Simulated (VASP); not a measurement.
# ZrS2 in VASP: single point with PBE

Aim: the single point of ZrS2 with PBE.

Everything below comes from runs of VASP 6.6.1. Logs are shortened: lines on timing, memory, paths and dates and some standing lists are left out, and cuts for length are marked.

## (1) The cell of the first run

The cell holds a slab with vacuum, 9 atoms: a = 6.288 Å, b = 6.288 Å, c = 21.500 Å, α = 90.00°, β = 90.00°, γ = 120.00°.

## (2) Single point, PBE

Input file INCAR:

```
PREC = Accurate ; ENCUT = 400
EDIFF = 1E-6 ; ISMEAR = 0
SIGMA = 0.04 ; LREAL = F
LASPH = T ; NELM = 120
ALGO = Normal ; ISIF = 2
LWAVE = F ; LCHARG = T
LDIPOL = T ; IDIPOL = 3
DIPOL = 0.5 0.5 0.406 ; GGA = PE
LELF = T ; LVHAR = T
LVACPOTAV = T ; NBANDS = 46
GGA_COMPAT = F ; NELMDL = -8
```

Input file KPOINTS:

```
regular mesh
0
Gamma
  6 6 1
```

Input file POSCAR:

```
ZrS2
1.0
    0.0000000286      6.2884977595      0.0000000000
   -5.4459988256     -3.1442488550      0.0000000000
    0.0000000000      0.0000000000     21.5000000000
S Zr
6 3
Direct
    0.6666670000      0.6666670000      0.3375763850
    0.3334708337      0.9999586842      0.3375761667
    1.0001195012      0.3334829489      0.3375764117
    0.3333509884      0.3332525362      0.4748105248
    1.0000372529      0.6667723324      0.4747960692
    0.6668711799      1.0000851141      0.4747982660
    0.3334233082      0.6666836863      0.4061475853
    0.0001065388      0.0000603810      0.4060337345
    0.6667286733      0.3333658070      0.4060512398
```

Potentials or basis: VASP PAW PBE potentials, release 64 (S, Zr_sv).

Started as:

```
cat potpaw_PBE.64/S/POTCAR potpaw_PBE.64/Zr_sv/POTCAR > POTCAR
mpirun -np 1 vasp_std > vasp.out
```

OUTCAR:

```text
PREC = Accurate
   ENCUT = 400
   EDIFF = 1E-6
   ISMEAR = 0
   LREAL = F
   LASPH = T
   NELM = 120
   ISIF = 2
   GGA = PE
   NELMDL = -8

 ion  position               nearest neighbor table
   1  0.667  0.667  0.338-   9 2.56   8 2.56   7 2.56
   2  0.333  1.000  0.338-   9 2.56   8 2.56   7 2.56
   3  0.000  0.333  0.338-   9 2.56   8 2.56   7 2.56
   4  0.333  0.333  0.475-   7 2.56   8 2.56   9 2.56
   5  0.000  0.667  0.475-   7 2.56   8 2.56   9 2.56
   6  0.667  0.000  0.475-   7 2.56   8 2.56   9 2.56
   7  0.333  0.667  0.406-   2 2.56   1 2.56   3 2.56   4 2.56   6 2.56   5 2.56   9 3.63   8 3.63
                             9 3.63   8 3.63   8 3.63   9 3.63
   8  0.000  0.000  0.406-   2 2.56   3 2.56   1 2.56   6 2.56   4 2.56   5 2.56   9 3.63   7 3.63
                             9 3.63   7 3.63   7 3.63   9 3.63
   9  0.667  0.333  0.406-   1 2.56   3 2.56   2 2.56   4 2.56   6 2.56   5 2.56   8 3.63   7 3.63
                             7 3.63   8 3.63   8 3.63   7 3.63

  LATTYP: Found a hexagonal cell.
 ALAT       =     6.2884977595
 C/A-ratio  =     3.4189405518

  Lattice vectors:

 A1 = (   0.0000000286,   6.2884977595,   0.0000000000)
 A2 = (  -5.4459988256,  -3.1442488550,   0.0000000000)
 A3 = (   0.0000000000,   0.0000000000,  21.5000000000)

Analysis of symmetry for initial positions (statically):
=====================================================================
 Subroutine PRICEL returns:
 Original cell was already a primitive cell.

 Routine SETGRP: Setting up the symmetry group for a
 hexagonal supercell.

 Subroutine GETGRP returns: Found  1 space group operations
 (whereof  1 operations were pure point group operations)
 out of a pool of 24 trial point group operations.

The static configuration has the point symmetry C_1 .

Analysis of symmetry for dynamics (positions and initial velocities):
=====================================================================
 Subroutine PRICEL returns:
 Original cell was already a primitive cell.

 Routine SETGRP: Setting up the symmetry group for a
 hexagonal supercell.

 Subroutine GETGRP returns: Found  1 space group operations
 (whereof  1 operations were pure point group operations)
 out of a pool of 24 trial point group operations.

The dynamic configuration has the point symmetry C_1 .

 Subroutine INISYM returns: Found  1 space group operations
 (whereof  1 operations are pure point group operations),
 and found     1 'primitive' translations

----------------------------------------------------------------------------------------

                                     Primitive cell

  volume of cell :     736.3138

  direct lattice vectors                    reciprocal lattice vectors
     0.000000029  6.288497760  0.000000000    -0.091810522  0.159020491  0.000000000
    -5.445998826 -3.144248855  0.000000000    -0.183621046  0.000000001  0.000000000
     0.000000000  0.000000000 21.500000000     0.000000000  0.000000000  0.046511628

  length of vectors
     6.288497760  6.288497759 21.500000000     0.183621046  0.183621046  0.046511628

  position of ions in fractional coordinates (direct lattice)
     0.666667000  0.666667000  0.337576385
     0.333470834  0.999958684  0.337576167
     0.000119501  0.333482949  0.337576412
     0.333350988  0.333252536  0.474810525
     0.000037253  0.666772332  0.474796069
     0.666871180  0.000085114  0.474798266
     0.333423308  0.666683686  0.406147585
     0.000106539  0.000060381  0.406033734
     0.666728673  0.333365807  0.406051240

  ion indices of the primitive-cell ions
   primitive index   ion index
                 1           1
                 2           2
                 3           3
                 4           4
                 5           5
                 6           6
                 7           7
                 8           8
                 9           9

----------------------------------------------------------------------------------------

 KPOINTS: regular mesh

Automatic generation of k-mesh.
 Grid dimensions read from file:
 generate k-points for:    6    6    1

 Generating k-lattice:

  Cartesian coordinates                     Fractional coordinates (reciprocal lattice)
    -0.015301754  0.026503415  0.000000000     0.166666667 -0.000000000  0.000000000
    -0.030603508  0.000000000  0.000000000    -0.000000000  0.166666667  0.000000000
     0.000000000  0.000000000  0.046511628     0.000000000  0.000000000  1.000000000

  Length of vectors
     0.030603508  0.030603508  0.046511628

  Shift w.r.t. Gamma in fractional coordinates (k-lattice)
     0.000000000  0.000000000  0.000000000

 Subroutine IBZKPT returns following result:
 ===========================================

 Found     20 irreducible k-points:

 Following reciprocal coordinates:
            Coordinates               Weight
  0.000000  0.000000  0.000000      1.000000
  0.166667  0.000000  0.000000      2.000000
 -0.000000  0.166667  0.000000      2.000000
 -0.166667  0.166667  0.000000      2.000000
  0.333333 -0.000000  0.000000      2.000000
  0.000000  0.333333  0.000000      2.000000
[... 12 lines left out ...]
  0.500000 -0.166667  0.000000      2.000000
  0.333333  0.333333  0.000000      2.000000
   k-points           NKPTS =     20   k-points in BZ     NKDIM =     20   number of bands    NBANDS=     46
   number of dos      NEDOS =    301   number of ions     NIONS =      9
   total plane-waves  NPLWV = 246960
   dimension x,y,z NGX =    42 NGY =   42 NGZ =  140
   dimension x,y,z NGXF=    84 NGYF=   84 NGZF=  280
   ions per type =               6   3
   NGX,Y,Z   is equivalent  to a cutoff of  11.10, 11.10, 10.83 a.u.
   NGXF,Y,Z  is equivalent  to a cutoff of  22.21, 22.21, 21.65 a.u.
 SYSTEM =  unknown system
   PREC   = accura    normal or accurate (medium, high low for compatibility)
   ISTART =      0    job   : 0-new  1-cont  2-samecut
   ICHARG =      2    charge: 1-file 2-atom 10-const
   ISPIN  =      1    spin polarized calculation?
   LNONCOLLINEAR =      F non collinear calculations
   LSORBIT =      F    spin-orbit coupling
   LASPH  =      T    aspherical Exc in radial PAW
   ENCUT  =  400.0 eV  29.40 Ry    5.42 a.u.  10.25 10.25 35.06*2*pi/ulx,y,z
   NELM   =    120;   NELMIN=  2; NELMDL= -8     # of ELM steps
   EDIFF  = 0.1E-05   stopping-criterion for ELM
   LREAL  =      F    real-space projection
   EDIFFG = 0.1E-04   stopping-criterion for IOM
   NSW    =      0    number of steps for IOM
   IBRION =     -1    ionic relax: 0-MD 1-quasi-New 2-CG
   NFREE  =      0    steps in history (QN), initial steepest desc. (CG)
   ISIF   =      2    stress and relaxation
   ISYM   =      2    0-nonsym 1-usesym 2-fastsym
   POTIM  = 0.5000    time-step for ionic-motion
   TEBEG  =    0.0;   TEEND  =   0.0 temperature during run
   PSTRESS=    0.0 pullay stress
   NELECT =      72.0000    total number of electrons
   NUPDOWN=      -1.0000    fix difference up-down
   EMIN   =  10.00;   EMAX   =-10.00  energy-range for DOS
   EFERMI =   0.00;   METHOD = LEGACY
   ISMEAR =     0;   SIGMA  =   0.04  broadening in eV -4-tet -1-fermi 0-gaus
   EFERMI_NEDOS =   21; number of points for ismear=-14 and -15
   IALGO  =     38    algorithm
   IMIX   =      4    mixing-type and parameters
     AMIX     =   0.40;   BMIX     =  1.00
     AMIX_MAG =   1.60;   BMIX_MAG =  1.00
  volume/ion in A,a.u.               =      81.81       552.10
  Fermi-wavevector in a.u.,A,eV,Ry     =   0.754220  1.425269  7.739644  0.568848
  Thomas-Fermi vector in A             =   1.851838
   LORBIT       =      0    0 simple, 1 ext, 2 COOP (PROOUT), +10 PAW based schemes
   GGA     = PE    functional components
   LHFCALC =     F    Hartree Fock is set to
   AEXX    =    0.0000 exact exchange contribution
   IVDW    =     0    specifies the selected vdW correction
   LEPSILON=     F    determine dielectric tensor
   LRPA    =     F    only Hartree local field effects (RPA)
 non-spin polarized calculation
 Gauss-broadening in eV      SIGMA  =   0.04
  energy-cutoff  :      400.00
  volume of cell :      736.31
 maximum number of plane-waves:     13384
 NGX is ok and might be reduce to    42
   NGX = 21   NGY = 21   NGZ = 71

 dipolmoment           0.000000      0.000000     -0.000001 electrons x Angstroem

 number of electron      72.0000003 magnetization

 dipolmoment           0.000000      0.000000      0.002877 electrons x Angstroem

 Free energy of the ion-electron system (eV)
  ---------------------------------------------------
  ext. energy  EPLUGINS =         0.00000000
  ---------------------------------------------------
  free energy    TOTEN  =       -64.25671934 eV

  energy without entropy =      -64.25671934  energy(sigma->0) =      -64.25671934

 E-fermi :  -3.0962     XC(G=0):  -3.0931

 val. band max:       -3.3282976076   @ k =   0.0000   0.0000   0.0000
 cond. band min:      -2.3116215733   @ k =   0.0000   0.5000   0.0000
 fundamental gap:      1.0166760343
 Fermi energy:        -3.0961993783

 k-point     1 :       0.0000    0.0000    0.0000
  band No.  band energies     occupation
      1     -52.2004      2.00000
      2     -52.1762      2.00000
      3     -52.1760      2.00000
      4     -30.3019      2.00000
      5     -30.3019      2.00000
      6     -30.3015      2.00000
[... 38 lines left out ...]
     45      -0.1911      0.00000
     46       1.8376      0.00000

 k-point     2 :       0.1667    0.0000    0.0000
  band No.  band energies     occupation
      1     -52.1985      2.00000
      2     -52.1773      2.00000
      3     -52.1768      2.00000
      4     -30.3476      2.00000
      5     -30.3348      2.00000
      6     -30.2626      2.00000
[... 874 lines left out ...]
 k-point    20 :       0.3333    0.3333    0.0000
  band No.  band energies     occupation
      1     -52.1843      2.00000
      2     -52.1842      2.00000
      3     -52.1841      2.00000
      4     -30.3215      2.00000
      5     -30.3215      2.00000
      6     -30.3214      2.00000
[... 38 lines left out ...]
     45       0.1388      0.00000
     46       1.8841      0.00000

------------------------ aborting loop because EDIFF is reached ----------------------------------------

  FORCE on cell =-STRESS in cart. coord.  units (eV):
  Direction    XX          YY          ZZ          XY          YZ          ZX
  --------------------------------------------------------------------------------------
  -------------------------------------------------------------------------------------
  Total        2.8221258      2.8221770     -0.2082024      0.0000247     -0.0000905      0.0000750
  in kB        6.1407871      6.1408985     -0.4530368      0.0000536     -0.0001969      0.0001632
  external PRESSURE =       3.9428829 kB  Pullay stress =       0.0000000 kB

 VOLUME and BASIS-vectors are now :
 -----------------------------------------------------------------------------
  energy-cutoff  :      400.00
  volume of cell :      736.31
      direct lattice vectors                 reciprocal lattice vectors
     0.000000029  6.288497760  0.000000000    -0.091810522  0.159020491  0.000000000
    -5.445998826 -3.144248855  0.000000000    -0.183621046  0.000000001  0.000000000
     0.000000000  0.000000000 21.500000000     0.000000000  0.000000000  0.046511628

 POSITION                                       TOTAL-FORCE (eV/Angst)
 -----------------------------------------------------------------------------------
     -3.63067      2.09617      7.25789        -0.000607     -0.000385     -0.011300
     -5.44577     -1.04709      7.25789        -0.000254     -0.001391     -0.011278
     -1.81615     -1.04780      7.25789         0.000826      0.001815     -0.011299
     -1.81489      1.04845     10.20843        -0.001240      0.001599     -0.028831
     -3.63124     -2.09626     10.20812         0.002042      0.000286     -0.027403
     -0.00046      4.19335     10.20816        -0.000773     -0.001932     -0.027620
     -3.63076      0.00051      8.73217        -0.000985     -0.000794      0.037766
     -0.00033      0.00048      8.72973         0.001199     -0.000490      0.038383
     -1.81551      3.14454      8.73010        -0.000208      0.001293      0.041583
 -----------------------------------------------------------------------------------
    total drift:                                0.000017     -0.000037      0.000775

  FREE ENERGIE OF THE ION-ELECTRON SYSTEM (eV)
  ---------------------------------------------------
  free  energy   TOTEN  =       -64.2567193406 eV

  energy  without entropy=      -64.2567193406  energy(sigma->0) =      -64.25671934

 vacuum level on the upper side and lower side of the slab         3.031         3.016
```

Run time: 32 min. Hardware: 1 thread of Intel Xeon 8259CL, shared host; peak memory 0.72 GiB.

What came out:

| Quantity | Value |
| --- | --- |
| Free energy | -64.2567 eV |
| Largest force | 0.042 eV/Å |
| Band gap on the k mesh | 1.02 eV |

Forces in eV/Å, atoms in the order of the input:
```
S   -0.001  0.000 -0.011
S    0.000 -0.001 -0.011
S    0.001  0.002 -0.011
S   -0.001  0.002 -0.029
S    0.002  0.000 -0.027
S   -0.001 -0.002 -0.028
Zr  -0.001 -0.001  0.038
Zr   0.001  0.000  0.038
Zr   0.000  0.001  0.042
```

Levels at points of the mesh, in eV from the valence-band top:
| k point | band 33 | band 34 | band 35 | band 36 | band 37 | band 38 | band 39 | band 40 |
| --- | --- | --- | --- | --- | --- | --- | --- | --- |
| (0.00, 0.00, 0.00) | -1.64 | -0.95 | 0.00 | 0.00 | 1.68 | 1.68 | 2.48 | 2.48 |
| (0.50, 0.00, 0.00) | -1.24 | -0.92 | -0.58 | -0.58 | 1.02 | 2.05 | 2.05 | 2.31 |
| (0.00, 0.50, 0.00) | -1.24 | -0.92 | -0.58 | -0.58 | 1.02 | 2.05 | 2.05 | 2.31 |
| (0.50, 0.50, 0.00) | -1.24 | -0.92 | -0.58 | -0.58 | 1.02 | 2.05 | 2.05 | 2.31 |
